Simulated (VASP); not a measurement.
# TiAl (P-6m2) in VASP: notebook

TiAl is run at these levels: r2SCAN; tasks: single point.

All numbers are computed with VASP 6.6.1; they aren't measurements. Logs are shortened: lines on timing, memory, paths and dates and some standing lists are left out, and cuts for length are marked.

### 1 The cell of the first run

It takes space group P-6m2 (No. 187, hexagonal). Conventional cell: a = 3.028 Å, b = 3.028 Å, c = 4.158 Å, α = 90.00°, β = 90.00°, γ = 120.00°. Within 3.6 Å of Ti (site symmetry -6m2) lie 6 Al at 2.72 Å and 6 Ti at 3.03 Å. Within 3.6 Å of Al (site symmetry -6m2) lie 6 Ti at 2.72 Å and 6 Al at 3.03 Å.

### 2 Single point, r2SCAN

The input, POSCAR:

```
TiAl
1.0
    3.0282837972      0.0000000000      0.0000000000
   -1.5141418986      2.6225706983      0.0000000000
    0.0000000000      0.0000000000      4.1580486662
Ti Al
1 1
Direct
    0.0000000000      0.0000000000      0.0000000000
    0.3333333333      0.6666666667      0.5000000000
```

The input, INCAR.step1:

```
SYSTEM = TiAl
PREC = Accurate
ENCUT = 520
ISMEAR = 0
SIGMA = 0.15
LREAL = .False.
LASPH = .True.
NELM = 80
NBANDS = 14
GGA = PE
ALGO = Normal
EDIFF = 1E-4
LWAVE = .True.
LCHARG = .False.
```

The input, INCAR.step2:

```
SYSTEM = TiAl
PREC = Accurate
ENCUT = 520
EDIFF = 1E-6
ISMEAR = 0
SIGMA = 0.15
LREAL = .False.
LASPH = .True.
NELM = 80
ALGO = Normal
ISIF = 2
LWAVE = .False.
LCHARG = .False.
METAGGA = R2SCAN
LMIXTAU = .True.
NBANDS = 14
ISTART = 1
```

The input, KPOINTS:

```
regular mesh
0
Gamma
  24 24 14
  0 0 0
```

Potentials or basis: VASP PAW PBE potentials, release 64 (Ti_sv, Al).

Command:

```console
> cat potpaw_PBE.64/Ti_sv/POTCAR potpaw_PBE.64/Al/POTCAR > POTCAR
> cp INCAR.step1 INCAR
> mpirun -np 1 vasp_std > vasp.out
> cp INCAR.step2 INCAR
> mpirun -np 1 vasp_std > vasp.out
```

OUTCAR:

```text
SYSTEM = TiAl
   PREC = Accurate
   ENCUT = 520
   EDIFF = 1E-6
   ISMEAR = 0
   LREAL = .False.
   LASPH = .True.
   NELM = 80
   ISIF = 2
   METAGGA = R2SCAN
   ISTART = 1

 ion  position               nearest neighbor table
   1  0.000  0.000  0.000-   2 2.72   2 2.72   2 2.72   2 2.72   2 2.72   2 2.72
   2  0.333  0.667  0.500-   1 2.72   1 2.72   1 2.72   1 2.72   1 2.72   1 2.72

  LATTYP: Found a hexagonal cell.
 ALAT       =     3.0282837972
 C/A-ratio  =     1.3730710015

  Lattice vectors:

 A1 = (   3.0282837972,   0.0000000000,   0.0000000000)
 A2 = (  -1.5141418986,   2.6225706983,   0.0000000000)
 A3 = (   0.0000000000,   0.0000000000,   4.1580486662)

Analysis of symmetry for initial positions (statically):
=====================================================================
 Subroutine PRICEL returns:
 Original cell was already a primitive cell.

 Routine SETGRP: Setting up the symmetry group for a
 hexagonal supercell.

 Subroutine GETGRP returns: Found 12 space group operations
 (whereof 12 operations were pure point group operations)
 out of a pool of 24 trial point group operations.

The static configuration has the point symmetry D_3h.

Analysis of symmetry for dynamics (positions and initial velocities):
=====================================================================
 Subroutine PRICEL returns:
 Original cell was already a primitive cell.

 Routine SETGRP: Setting up the symmetry group for a
 hexagonal supercell.

 Subroutine GETGRP returns: Found 12 space group operations
 (whereof 12 operations were pure point group operations)
 out of a pool of 24 trial point group operations.

The dynamic configuration has the point symmetry D_3h.

 Subroutine INISYM returns: Found 12 space group operations
 (whereof 12 operations are pure point group operations),
 and found     1 'primitive' translations

----------------------------------------------------------------------------------------

                                     Primitive cell

  volume of cell :      33.0228

  direct lattice vectors                    reciprocal lattice vectors
     3.028283797  0.000000000  0.000000000     0.330220041  0.190652630  0.000000000
    -1.514141899  2.622570698  0.000000000     0.000000000  0.381305259  0.000000000
     0.000000000  0.000000000  4.158048666     0.000000000  0.000000000  0.240497426

  length of vectors
     3.028283797  3.028283797  4.158048666     0.381305259  0.381305259  0.240497426

  position of ions in fractional coordinates (direct lattice)
     0.000000000  0.000000000  0.000000000
     0.333333333  0.666666667  0.500000000

  ion indices of the primitive-cell ions
   primitive index   ion index
                 1           1
                 2           2

----------------------------------------------------------------------------------------

 KPOINTS: regular mesh

Automatic generation of k-mesh.
 Grid dimensions read from file:
 generate k-points for:   24   24   14

 Generating k-lattice:

  Cartesian coordinates                     Fractional coordinates (reciprocal lattice)
     0.013759168  0.007943860  0.000000000     0.041666667  0.000000000  0.000000000
     0.000000000  0.015887719  0.000000000     0.000000000  0.041666667  0.000000000
     0.000000000  0.000000000  0.017178388     0.000000000  0.000000000  0.071428571

  Length of vectors
     0.015887719  0.015887719  0.017178388

  Shift w.r.t. Gamma in fractional coordinates (k-lattice)
     0.000000000  0.000000000  0.000000000

 Subroutine IBZKPT returns following result:
 ===========================================

 Found    488 irreducible k-points:

 Following reciprocal coordinates:
            Coordinates               Weight
  0.000000  0.000000  0.000000      1.000000
  0.041667 -0.000000  0.000000      6.000000
  0.083333  0.000000  0.000000      6.000000
  0.125000 -0.000000  0.000000      6.000000
  0.166667 -0.000000  0.000000      6.000000
  0.208333  0.000000  0.000000      6.000000
[... 16 lines left out ...]
  0.416667  0.041667  0.000000     12.000000
  0.458333  0.041667  0.000000     12.000000
 [... further k-points ...]
   k-points           NKPTS =    488   k-points in BZ     NKDIM =    488   number of bands    NBANDS=     14
   number of dos      NEDOS =    301   number of ions     NIONS =      2
   total plane-waves  NPLWV =  18432
   dimension x,y,z NGX =    24 NGY =   24 NGZ =   32
   dimension x,y,z NGXF=    48 NGYF=   48 NGZF=   64
   ions per type =               1   1
   NGX,Y,Z   is equivalent  to a cutoff of  13.18, 13.18, 12.79 a.u.
   NGXF,Y,Z  is equivalent  to a cutoff of  26.35, 26.35, 25.59 a.u.
 SYSTEM =  TiAl
   PREC   = accura    normal or accurate (medium, high low for compatibility)
   ISTART =      1    job   : 0-new  1-cont  2-samecut
   ICHARG =      0    charge: 1-file 2-atom 10-const
   ISPIN  =      1    spin polarized calculation?
   LNONCOLLINEAR =      F non collinear calculations
   LSORBIT =      F    spin-orbit coupling
   LASPH  =      T    aspherical Exc in radial PAW
   ENCUT  =  520.0 eV  38.22 Ry    6.18 a.u.   5.63  5.63  7.73*2*pi/ulx,y,z
   NELM   =     80;   NELMIN=  2; NELMDL=  0     # of ELM steps
   EDIFF  = 0.1E-05   stopping-criterion for ELM
   LREAL  =      F    real-space projection
   EDIFFG = 0.1E-04   stopping-criterion for IOM
   NSW    =      0    number of steps for IOM
   IBRION =     -1    ionic relax: 0-MD 1-quasi-New 2-CG
   NFREE  =      0    steps in history (QN), initial steepest desc. (CG)
   ISIF   =      2    stress and relaxation
   ISYM   =      2    0-nonsym 1-usesym 2-fastsym
   POTIM  = 0.5000    time-step for ionic-motion
   TEBEG  =    0.0;   TEEND  =   0.0 temperature during run
   PSTRESS=    0.0 pullay stress
   NELECT =      15.0000    total number of electrons
   NUPDOWN=      -1.0000    fix difference up-down
   EMIN   =  10.00;   EMAX   =-10.00  energy-range for DOS
   EFERMI =   0.00;   METHOD = LEGACY
   ISMEAR =     0;   SIGMA  =   0.15  broadening in eV -4-tet -1-fermi 0-gaus
   EFERMI_NEDOS =   21; number of points for ismear=-14 and -15
   IALGO  =     38    algorithm
   IMIX   =      4    mixing-type and parameters
     AMIX     =   0.40;   BMIX     =  1.00
     AMIX_MAG =   1.60;   BMIX_MAG =  1.00
  volume/ion in A,a.u.               =      16.51       111.42
  Fermi-wavevector in a.u.,A,eV,Ry     =   1.258445  2.378116 21.547316  1.583683
  Thomas-Fermi vector in A             =   2.392054
   LORBIT       =      0    0 simple, 1 ext, 2 COOP (PROOUT), +10 PAW based schemes
   METAGGA = R2SCAN    functional components
   LHFCALC =     F    Hartree Fock is set to
   AEXX    =    0.0000 exact exchange contribution
   IVDW    =     0    specifies the selected vdW correction
   LEPSILON=     F    determine dielectric tensor
   LRPA    =     F    only Hartree local field effects (RPA)
 non-spin polarized calculation
 Gauss-broadening in eV      SIGMA  =   0.15
  energy-cutoff  :      520.00
  volume of cell :       33.02
 maximum number of plane-waves:       915
 NGX is ok and might be reduce to    24

 number of electron      15.0000000 magnetization

 Free energy of the ion-electron system (eV)
  ---------------------------------------------------
  ext. energy  EPLUGINS =         0.00000000
  ---------------------------------------------------
  free energy    TOTEN  =       -20.00563736 eV

  energy without entropy =      -19.97698475  energy(sigma->0) =      -19.99131105

 E-fermi :   7.8330     XC(G=0): -11.7851

 val. band max:        7.8325712165   @ k =   0.3333   0.3333   0.4286
 cond. band min:       7.8339716560   @ k =   0.4167   0.1667   0.5000
 fundamental gap:      0.0014004394
 Fermi energy:         7.8330078077

 k-point     1 :       0.0000    0.0000    0.0000
  band No.  band energies     occupation
      1     -51.0963      2.00000
      2     -26.3951      2.00000
      3     -26.0694      2.00000
      4     -26.0693      2.00000
      5      -1.3657      2.00000
      6       6.0309      2.00000
      7       7.4096      1.99993
      8       9.0565      0.00000
      9       9.0565      0.00000
     10      10.3375      0.00000
     11      10.3375      0.00000
     12      14.1632      0.00000
     13      19.6166      0.00000
     14      19.6166      0.00000

 k-point     2 :       0.0417   -0.0000    0.0000
  band No.  band energies     occupation
      1     -51.0954      2.00000
      2     -26.3941      2.00000
      3     -26.0758      2.00000
      4     -26.0709      2.00000
      5      -1.3241      2.00000
      6       6.0652      2.00000
      7       7.3839      1.99998
      8       9.0116      0.00000
      9       9.0869      0.00000
     10      10.3260      0.00000
     11      10.3874      0.00000
     12      14.1626      0.00000
     13      19.0048      0.00000
     14      19.2402      0.00000

 k-point     3 :       0.0833    0.0000    0.0000
  band No.  band energies     occupation
      1     -51.0928      2.00000
      2     -26.3911      2.00000
      3     -26.0946      2.00000
      4     -26.0752      2.00000
      5      -1.1998      2.00000
      6       6.1652      2.00000
      7       7.3127      2.00000
      8       8.8820      0.00000
      9       9.1773      0.00000
     10      10.2924      0.00000
     11      10.5307      0.00000
     12      14.1575      0.00000
     13      17.8744      0.00000
     14      18.6042      0.00000
[... 324 lines left out ...]
 k-point    23 :       0.4167    0.0417    0.0000
  band No.  band energies     occupation
      1     -51.0452      2.00000
      2     -26.4224      2.00000
      3     -26.3377      2.00000
      4     -26.1554      2.00000
      5       2.8228      2.00000
      6       5.2119      2.00000
      7       6.5710      2.00000
      8       7.0686      2.00000
      9       9.6634      0.00000
     10      11.2744      0.00000
     11      12.2259      0.00000
     12      13.1674      0.00000
     13      14.2815      0.00000
     14      14.7787      0.00000

 k-point    24 :       0.4583    0.0417    0.0000
  band No.  band energies     occupation
      1     -51.0434      2.00000
      2     -26.4343      2.00000
      3     -26.3357      2.00000
      4     -26.1583      2.00000
      5       3.4644      2.00000
      6       4.5611      2.00000
      7       6.5540      2.00000
      8       7.0218      2.00000
      9       9.6409      0.00000
     10      11.4014      0.00000
     11      12.3026      0.00000
     12      13.2991      0.00000
     13      14.1980      0.00000
     14      14.7576      0.00000

 [... further k-points ...]

------------------------ aborting loop because EDIFF is reached ----------------------------------------

  FORCE on cell =-STRESS in cart. coord.  units (eV):
  Direction    XX          YY          ZZ          XY          YZ          ZX
  --------------------------------------------------------------------------------------
  -------------------------------------------------------------------------------------
  Total       -0.7006280     -0.7006280      3.6783248      0.0000000      0.0000000     -0.0000000
  in kB      -33.9926276    -33.9926276    178.4626385      0.0000000      0.0000000     -0.0000000
  external PRESSURE =      36.8257944 kB  Pullay stress =       0.0000000 kB

 VOLUME and BASIS-vectors are now :
 -----------------------------------------------------------------------------
  energy-cutoff  :      520.00
  volume of cell :       33.02
      direct lattice vectors                 reciprocal lattice vectors
     3.028283797  0.000000000  0.000000000     0.330220041  0.190652630  0.000000000
    -1.514141899  2.622570698  0.000000000     0.000000000  0.381305259  0.000000000
     0.000000000  0.000000000  4.158048666     0.000000000  0.000000000  0.240497426

 POSITION                                       TOTAL-FORCE (eV/Angst)
 -----------------------------------------------------------------------------------
      0.00000      0.00000      0.00000        -0.000000      0.000000      0.000000
     -0.00000      1.74838      2.07902         0.000000     -0.000000      0.000000
 -----------------------------------------------------------------------------------
    total drift:                                0.000001     -0.000000      0.000000

  FREE ENERGIE OF THE ION-ELECTRON SYSTEM (eV)
  ---------------------------------------------------
  free  energy   TOTEN  =       -20.0056373571 eV

  energy  without entropy=      -19.9769847459  energy(sigma->0) =      -19.99131105
```

It took 15 min on 1 thread of Intel Xeon 8259CL, shared host; peak memory 0.35 GiB.

What came out:

- Free energy: -20.0056 eV
- Pressure: 3.7 GPa
- Band gap on the k mesh: zero (an odd number of electrons rules out a gap without spin polarisation)

Stress tensor (GPa, compression positive):
```
-3.40  0.00  0.00
 0.00 -3.40  0.00
 0.00  0.00 17.85
```

Levels at points of the mesh, in eV from the Fermi level:
| k point | band 4 | band 5 | band 6 | band 7 | band 8 | band 9 | band 10 | band 11 | band 12 | band 13 |
| --- | --- | --- | --- | --- | --- | --- | --- | --- | --- | --- |
| (0.00, 0.00, 0.00) | -33.90 | -9.20 | -1.80 | -0.42 | 1.22 | 1.22 | 2.50 | 2.50 | 6.33 | 11.78 |
| (0.50, 0.00, 0.00) | -33.99 | -4.25 | -3.44 | -1.30 | -0.82 | 1.88 | 3.63 | 4.49 | 5.39 | 6.68 |
| (0.00, 0.00, 0.50) | -33.90 | -7.71 | -5.30 | 0.58 | 1.29 | 1.29 | 2.24 | 2.24 | 9.87 | 12.08 |
| (0.50, 0.00, 0.50) | -33.99 | -4.08 | -2.33 | -1.92 | 0.18 | 1.34 | 1.47 | 3.64 | 4.50 | 6.32 |

Caveat: the stress differs along the axes, from -3 to 18 GPa; the PAW data sets were made with another functional, which shifts forces and pressure a little.

### 3 Single point, r2SCAN

The input, POSCAR:

```
TiAl
1.0
    2.6994531804      0.0000000000      0.0000000000
   -1.3497265902      2.3377950306      0.0000000000
    0.0000000000      0.0000000000      5.2327635980
Ti Al
1 1
Direct
    0.0000000000      0.0000000000      0.0000000000
    0.3333333333      0.6666666667      0.5000000000
```

The input, INCAR.step1:

```
PREC = Accurate ; ENCUT = 520
ISMEAR = 0 ; SIGMA = 0.15
LREAL = F ; LASPH = T
NELM = 60 ; NBANDS = 14
GGA = PE ; ALGO = Normal
EDIFF = 1E-4 ; LWAVE = T
LCHARG = F
```

The input, INCAR.step2:

```
PREC = Accurate ; ENCUT = 520
EDIFF = 1E-6 ; ISMEAR = 0
SIGMA = 0.15 ; LREAL = F
LASPH = T ; NELM = 60
ALGO = Normal ; ISIF = 2
LWAVE = F ; LCHARG = T
METAGGA = R2SCAN ; LMIXTAU = T
LELF = T ; LVHAR = T
NBANDS = 14 ; ISTART = 1
```

The input, KPOINTS:

```
regular mesh
0
Gamma
  24 24 14
```

Potentials or basis: VASP PAW PBE potentials, release 64 (Ti_sv, Al).

Command:

```console
> cat potpaw_PBE.64/Ti_sv/POTCAR potpaw_PBE.64/Al/POTCAR > POTCAR
> cp INCAR.step1 INCAR
> mpirun -np 1 vasp_std > vasp.out
> cp INCAR.step2 INCAR
> mpirun -np 1 vasp_std > vasp.out
```

Wall time 22 min (1 thread of Intel Xeon 8259CL, shared host); peak memory 0.35 GiB.

The run converged. Its results:

- Free energy: -19.8347 eV
- Pressure: 1.5 GPa
- Band gap on the k mesh: zero (an odd number of electrons rules out a gap without spin polarisation)

Stress tensor (GPa, compression positive):
```
 12.90   0.00   0.00
  0.00  12.90   0.00
  0.00   0.00 -21.31
```

Levels at points of the mesh, in eV from the Fermi level:
| k point | band 4 | band 5 | band 6 | band 7 | band 8 | band 9 | band 10 | band 11 |
| --- | --- | --- | --- | --- | --- | --- | --- | --- |
| (0.00, 0.00, 0.00) | -33.58 | -10.06 | -3.51 | -3.38 | 1.35 | 1.35 | 2.08 | 3.45 |
| (0.50, 0.00, 0.00) | -33.81 | -3.89 | -2.68 | -1.84 | -1.63 | 2.68 | 3.57 | 3.59 |
| (0.00, 0.00, 0.50) | -33.58 | -9.53 | -6.10 | -1.59 | 1.35 | 1.35 | 3.43 | 3.43 |
| (0.50, 0.00, 0.50) | -33.81 | -3.76 | -2.82 | -2.30 | 0.70 | 0.90 | 1.75 | 2.62 |

Caveat: the stress differs along the axes, from -21 to 13 GPa; the PAW data sets were made with another functional, which shifts forces and pressure a little.

### 4 Single point, r2SCAN

The input, POSCAR:

```
TiAl
1.0
    2.9494447982      0.0000000000      0.0000000000
   -1.4747223991      2.5542941223      0.0000000000
    0.0000000000      0.0000000000      4.3833098271
Ti Al
1 1
Direct
    0.0000000000      0.0000000000      0.0000000000
    0.3333333333      0.6666666667      0.5000000000
```

The input, INCAR.step1:

```
PREC = Accurate
ENCUT = 520
ISMEAR = 0
SIGMA = 0.15
LREAL = F
LASPH = T
NELM = 80
NBANDS = 14
GGA = PE
ALGO = Normal
EDIFF = 1E-4
LWAVE = T
LCHARG = F
```

The input, INCAR.step2:

```
PREC = Accurate
ENCUT = 520
EDIFF = 1E-6
ISMEAR = 0
SIGMA = 0.15
LREAL = F
LASPH = T
NELM = 80
ALGO = Normal
ISIF = 2
LWAVE = F
LCHARG = F
METAGGA = R2SCAN
LMIXTAU = T
NBANDS = 14
ISTART = 1
```

The input, KPOINTS:

```
Automatic mesh
0
Gamma
  24 24 14
```

Command:

```console
> cat potpaw_PBE.64/Ti_sv/POTCAR potpaw_PBE.64/Al/POTCAR > POTCAR
> cp INCAR.step1 INCAR
> mpirun -np 1 vasp_std > vasp.out
> cp INCAR.step2 INCAR
> mpirun -np 1 vasp_std > vasp.out
```

Wall time 20 min (1 thread of Intel Xeon 8259CL, shared host); peak memory 0.36 GiB.

Results (log left out):

| Item | Value |
| --- | --- |
| Free energy | -20.1834 eV |
| Pressure | 1.7 GPa |
| Band gap on the k mesh | zero (an odd number of electrons rules out a gap without spin polarisation) |

Stress tensor (GPa, compression positive):
```
-2.06  0.00  0.00
 0.00 -2.06  0.00
 0.00  0.00  9.11
```

Levels at points of the mesh, in eV from the Fermi level:
```csv
k point,band 6,band 7,band 8,band 9,band 10,band 11
"(0.00, 0.00, 0.00)",-2.07,-1.24,1.35,1.35,2.75,2.75
"(0.50, 0.00, 0.00)",-3.24,-1.45,-0.88,2.09,3.90,4.47
"(0.00, 0.00, 0.50)",-5.46,0.10,1.38,1.38,2.60,2.60
"(0.50, 0.00, 0.50)",-2.45,-1.89,0.26,1.24,1.73,3.91
```

Caveat: the stress differs along the axes, from -2 to 9 GPa; the PAW data sets were made with another functional, which shifts forces and pressure a little.

### 5 The runs side by side

```tsv
cell	gap on the mesh (eV)	pressure (GPa)
a = 3.028, b = 3.028, c = 4.158 Å, angles 90.0, 90.0, 120.0°, 2 atoms	none	3.7
a = 2.699, b = 2.699, c = 5.233 Å, angles 90.0, 90.0, 120.0°, 2 atoms	none	1.5
a = 2.949, b = 2.949, c = 4.383 Å, angles 90.0, 90.0, 120.0°, 2 atoms	none	1.7
```

Alike in all rows: task single point; level r2SCAN; potentials or basis VASP PAW PBE potentials, release 64 (Ti_sv, Al); no spin polarisation; k mesh 24 × 24 × 14; cutoff (eV) 520; smearing gaussian 0.15 eV.

Caveats: the PAW data sets were made with another functional, which shifts forces and pressure a little; the stress differs along the axes, from -3 to 18 GPa (at least some runs); the stress differs along the axes, from -21 to 13 GPa (at least some runs); the stress differs along the axes, from -2 to 9 GPa (at least some runs).

Absolute energies hang on the potentials; compare differences alone.
